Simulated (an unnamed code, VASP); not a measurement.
**Two plane-wave programs on SnGe2**

Contents of INCAR:

```
SYSTEM = SnGe2
PREC     = Accurate       ! precision mode
ENCUT    = 600            ! plane-wave cutoff, eV
EDIFF    = 1E-7           ! SCF threshold, eV
ISMEAR   = 0              ! smearing method
SIGMA    = 0.1            ! smearing width, eV
LREAL    = .FALSE.        ! projectors in reciprocal space
LASPH    = .TRUE.         ! aspherical terms in the spheres
NELM     = 100            ! most SCF steps
ALGO     = Normal         ! electronic algorithm
ISIF     = 3              ! what is computed and relaxed
LWAVE    = .FALSE.        ! write WAVECAR
LCHARG   = .FALSE.        ! write CHGCAR
GGA      = PE             ! functional
IBRION   = 2              ! ionic algorithm
NSW      = 90             ! ionic steps
EDIFFG   = -0.04          ! ionic threshold
```

File KPOINTS:

```
regular mesh
0
G
  6 6 2
  0 0 0
```

POSCAR

```
SnGe2
1.0
    3.9754554200      0.0000000000      0.0000000000
   -1.9877277100      3.4428453900      0.0000000000
    0.0000000000      0.0000000000      9.7378372800
Sn Ge
2 4
Direct
    0.6666666700      0.3333333300      0.2083333300
    0.3333333300      0.6666666700      0.7916666700
    0.3333333300      0.6666666700      0.5416666700
    0.0000000000      0.0000000000      0.8750000000
    0.6666666700      0.3333333300      0.4583333300
    0.0000000000      0.0000000000      0.1250000000
```

Input for the unnamed code:

```yaml
crystal:
  lattice:
    - [3.97545542, 0.0, 0.0]
    - [-1.98772771, 3.44284539, 0.0]
    - [0.0, 0.0, 9.73783728]
  atoms:
    - { symbol: Sn, position: [0.66666667, 0.33333333, 0.20833333] }
    - { symbol: Sn, position: [0.33333333, 0.66666667, 0.79166667] }
    - { symbol: Ge, position: [0.33333333, 0.66666667, 0.54166667] }
    - { symbol: Ge, position: [0.0, 0.0, 0.875] }
    - { symbol: Ge, position: [0.66666667, 0.33333333, 0.45833333] }
    - { symbol: Ge, position: [0.0, 0.0, 0.125] }
basis:
  ecutwfc: 420
kpoints:
  mp_grid: { grid: [6, 6, 2] }
hamiltonian:
  xc: pbe
scf:
  occupations: { method: gaussian, width: 0.1 }
  lower_state_search: "off"
output:
  forces: true
  stress: true
  eigenvalues: true
relax:
  adjacent_minimum: "off"
  f_tol: 0.04
  max_steps: 70
  cell: { stress_tol: 0.4 }
```

Alike in both runs: task relaxation of cell and atoms; functional PBE; k mesh 6 × 6 × 2; occupations gaussian, width 0.1 eV; no spin polarisation.

|  | VASP | unnamed code |
| --- | --- | --- |
| version | VASP 6.6.1 | unnamed code |
| potentials or method | VASP PAW PBE potentials, release 64 (Sn_d, Ge_d) | scalar-relativistic, plane waves, PAW |
| plane-wave cutoff (eV) | 600 | 420 |
| valence electrons in the cell | 84 | 84 |

```tsv
	VASP	unnamed code	unnamed code less VASP
gap on the k mesh at the Fermi level, each at its own relaxed structure (eV)	none	none	-
relaxed volume (Å³/atom)	28.07	28.08	+0.014
relaxed length of the cell vector where the two differ most in proportion (Å)	10.519	10.532	+0.0131
```

A gap of «none» marks a metal or a gap that the smearing closes.

Noted on VASP's run: the volume moved by over 15 %.

Time and hardware:

- unnamed code: 32 s of wall time on 1 thread of an Intel Xeon Platinum 8488C (Sapphire Rapids), started by `dft run input.yaml --threads 1 --pin off --max-ram 2560MiB --backend cpu --events-out ev --progress --plain --runs-dir out`.

Each run was timed once on a host shared with other jobs, which can slow it. The unnamed code's time covers its whole relaxation, of 7 steps. The unnamed code was a development build.
